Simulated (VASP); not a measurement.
# InBiO (P6_3/mmc) in VASP: a series of runs, part 2 of 2

VASP 6.6.1.

## 3. Single point, PBE

This run uses another cell than the first one, of 22.92 Å³/atom, 0.980 times its volume.

Input file INCAR:

```
SYSTEM = InBiO
  PREC = Accurate
  ENCUT = 520
  EDIFF = 1E-6
  ISMEAR = 0
  SIGMA = 0.1
  LREAL = .FALSE.
  LASPH = .TRUE.
  NELM = 100
  ALGO = Normal
  ISIF = 2
  LWAVE = .FALSE.
  LCHARG = .FALSE.
  GGA = PE
  NBANDS = 43
```

Input file KPOINTS:

```
Automatic mesh
0
G
  12 12 4
  0 0 0
```

Input file POSCAR:

```
InBiO
1.0
    3.6248011577      0.0000000000      0.0000000000
   -1.8124005788      3.1391698863      0.0000000000
    0.0000000000      0.0000000000     12.0865211267
In Bi O
2 2 2
Direct
    0.6666666667      0.3333333333      0.2500000000
    0.3333333333      0.6666666667      0.7500000000
    0.0000000000      0.0000000000      0.0000000000
    0.0000000000      0.0000000000      0.5000000000
    0.6666666667      0.3333333333      0.7500000000
    0.3333333333      0.6666666667      0.2500000000
```

Potentials or basis: VASP PAW PBE potentials, release 64 (In_d, Bi_d, O).

Run with:

```console
$ cat potpaw_PBE.64/In_d/POTCAR potpaw_PBE.64/Bi_d/POTCAR potpaw_PBE.64/O/POTCAR > POTCAR
$ mpirun -np 1 vasp_std > vasp.out
```

OUTCAR:

```text
SYSTEM = InBiO
   PREC = Accurate
   ENCUT = 520
   EDIFF = 1E-6
   ISMEAR = 0
   LREAL = .FALSE.
   LASPH = .TRUE.
   NELM = 100
   ISIF = 2
   GGA = PE

 ion  position               nearest neighbor table
   1  0.667  0.333  0.250-   6 2.09   6 2.09   6 2.09   3 3.68   4 3.68   3 3.68   4 3.68   3 3.68
                             4 3.68
   2  0.333  0.667  0.750-   5 2.09   5 2.09   5 2.09   3 3.68   4 3.68   4 3.68   3 3.68   4 3.68
                             3 3.68
   3  0.000  0.000  0.000-   1 3.68   2 3.68   1 3.68   2 3.68   1 3.68   2 3.68
   4  0.000  0.000  0.500-   1 3.68   2 3.68   1 3.68   2 3.68   1 3.68   2 3.68
   5  0.667  0.333  0.750-   2 2.09   2 2.09   2 2.09
   6  0.333  0.667  0.250-   1 2.09   1 2.09   1 2.09

  LATTYP: Found a hexagonal cell.
 ALAT       =     3.6248011577
 C/A-ratio  =     3.3343956264

  Lattice vectors:

 A1 = (   3.6248011577,   0.0000000000,   0.0000000000)
 A2 = (  -1.8124005788,   3.1391698863,   0.0000000000)
 A3 = (   0.0000000000,   0.0000000000,  12.0865211267)

Analysis of symmetry for initial positions (statically):
=====================================================================
 Subroutine PRICEL returns:
 Original cell was already a primitive cell.

 Routine SETGRP: Setting up the symmetry group for a
 hexagonal supercell.

 Subroutine GETGRP returns: Found 24 space group operations
 (whereof 12 operations were pure point group operations)
 out of a pool of 24 trial point group operations.

The static configuration has the point symmetry D_3d.
 The point group associated with its full space group is D_6h.

Analysis of symmetry for dynamics (positions and initial velocities):
=====================================================================
 Subroutine PRICEL returns:
 Original cell was already a primitive cell.

 Routine SETGRP: Setting up the symmetry group for a
 hexagonal supercell.

 Subroutine GETGRP returns: Found 24 space group operations
[... 128 lines left out ...]
   EFERMI_NEDOS =   21; number of points for ismear=-14 and -15
   IALGO  =     38    algorithm
   IMIX   =      4    mixing-type and parameters
     AMIX     =   0.40;   BMIX     =  1.00
     AMIX_MAG =   1.60;   BMIX_MAG =  1.00
  volume/ion in A,a.u.               =      22.92       154.68
  Fermi-wavevector in a.u.,A,eV,Ry     =   1.294527  2.446301 22.800636  1.675799
  Thomas-Fermi vector in A             =   2.426104
   LORBIT       =      0    0 simple, 1 ext, 2 COOP (PROOUT), +10 PAW based schemes
   GGA     = PE    functional components
   LHFCALC =     F    Hartree Fock is set to
   AEXX    =    0.0000 exact exchange contribution
   IVDW    =     0    specifies the selected vdW correction
   LEPSILON=     F    determine dielectric tensor
   LRPA    =     F    only Hartree local field effects (RPA)
 non-spin polarized calculation
 Gauss-broadening in eV      SIGMA  =   0.10
  energy-cutoff  :      520.00
  volume of cell :      137.53
 maximum number of plane-waves:      3728
 NGX is ok and might be reduce to    28
   NGX = 13   NGY = 13   NGZ = 45

 number of electron      68.0000014 magnetization

 Free energy of the ion-electron system (eV)
  ---------------------------------------------------
  ext. energy  EPLUGINS =         0.00000000
  ---------------------------------------------------
  free energy    TOTEN  =       -25.64663722 eV

  energy without entropy =      -25.62639612  energy(sigma->0) =      -25.63651667

 E-fermi :   6.5484     XC(G=0): -10.0280

 val. band max:        6.5279317289   @ k =   0.3333   0.2500   0.2500
 cond. band min:       6.5561018145   @ k =   0.3333   0.1667   0.2500
 fundamental gap:      0.0281700855
 Fermi energy:         6.5483780306

 k-point     1 :       0.0000    0.0000    0.0000
  band No.  band energies     occupation
      1     -16.2080      2.00000
      2     -16.2080      2.00000
      3     -16.2080      2.00000
      4     -16.2080      2.00000
      5     -16.0967      2.00000
      6     -16.0957      2.00000
[... 1093 lines left out ...]
     42      12.1240      0.00000
     43      13.1105      0.00000

 [... further k-points ...]
[... 5 lines left out ...]
  --------------------------------------------------------------------------------------
  -------------------------------------------------------------------------------------
  Total        0.2027049      0.2027049     -0.0805570      0.0000000     -0.0000000      0.0000000
  in kB        2.3614274      2.3614274     -0.9384556      0.0000000     -0.0000000      0.0000000
  external PRESSURE =       1.2614664 kB  Pullay stress =       0.0000000 kB

 VOLUME and BASIS-vectors are now :
 -----------------------------------------------------------------------------
  energy-cutoff  :      520.00
  volume of cell :      137.53
      direct lattice vectors                 reciprocal lattice vectors
     3.624801158  0.000000000  0.000000000     0.275877202  0.159277777  0.000000000
    -1.812400579  3.139169886  0.000000000     0.000000000  0.318555553  0.000000000
     0.000000000  0.000000000 12.086521127     0.000000000  0.000000000  0.082736793

 POSITION                                       TOTAL-FORCE (eV/Angst)
 -----------------------------------------------------------------------------------
      1.81240      1.04639      3.02163        -0.000000      0.000000      0.000000
     -0.00000      2.09278      9.06489         0.000000     -0.000000      0.000000
      0.00000      0.00000      0.00000        -0.000000     -0.000000      0.000000
      0.00000      0.00000      6.04326        -0.000000     -0.000000      0.000000
      1.81240      1.04639      9.06489        -0.000000      0.000000      0.000000
     -0.00000      2.09278      3.02163         0.000000      0.000000      0.000000
 -----------------------------------------------------------------------------------
    total drift:                               -0.000000      0.000000      0.000000

  FREE ENERGIE OF THE ION-ELECTRON SYSTEM (eV)
  ---------------------------------------------------
  free  energy   TOTEN  =       -25.6466372185 eV

  energy  without entropy=      -25.6263961231  energy(sigma->0) =      -25.63651667
```

OSZICAR:

```text
N       E                     dE             d eps       ncg     rms          rms(c)
DAV:   1     0.837803387004E+03    0.83780E+03   -0.33409E+04  4902   0.203E+03
DAV:   2     0.107526048622E+03   -0.73028E+03   -0.70855E+03  4990   0.553E+02
DAV:   3    -0.214148283993E+02   -0.12894E+03   -0.12546E+03  5946   0.232E+02
DAV:   4    -0.302062015002E+02   -0.87914E+01   -0.86927E+01  5849   0.614E+01
DAV:   5    -0.305485733277E+02   -0.34237E+00   -0.34202E+00  7014   0.121E+01    0.148E+01
DAV:   6    -0.260574504235E+02    0.44911E+01   -0.24738E+01  7823   0.377E+01    0.110E+01
DAV:   7    -0.257041377816E+02    0.35331E+00   -0.34585E+00  6210   0.964E+00    0.340E+00
DAV:   8    -0.256713480780E+02    0.32790E-01   -0.60819E-01  6195   0.327E+00    0.135E+00
DAV:   9    -0.256490542093E+02    0.22294E-01   -0.51002E-02  7216   0.210E+00    0.514E-01
DAV:  10    -0.256463065307E+02    0.27477E-02   -0.20608E-02  6321   0.102E+00    0.127E-01
DAV:  11    -0.256465974078E+02   -0.29088E-03   -0.24271E-03  6437   0.245E-01    0.825E-02
DAV:  12    -0.256466392649E+02   -0.41857E-04   -0.19005E-04  6484   0.781E-02    0.192E-02
DAV:  13    -0.256466368615E+02    0.24034E-05   -0.20158E-05  5671   0.293E-02    0.898E-03
DAV:  14    -0.256466372185E+02   -0.35696E-06   -0.19224E-06  4244   0.807E-03
   1 F= -.25646637E+02 E0= -.25636517E+02  d E =-.202411E-01
```

It took 4.7 min on 1 thread of Oxide Virtual Turin-like, shared host; peak memory 0.4 GiB.

What came out:

* Free energy: -25.6466 eV
* Pressure: 0.1 GPa
* Band gap on the k mesh: zero (band 34 reaches 8.24 eV, above the bottom of band 35 at 6.16 eV)

Caveat: spin-orbit coupling is left out, which moves the levels of the heavy elements.
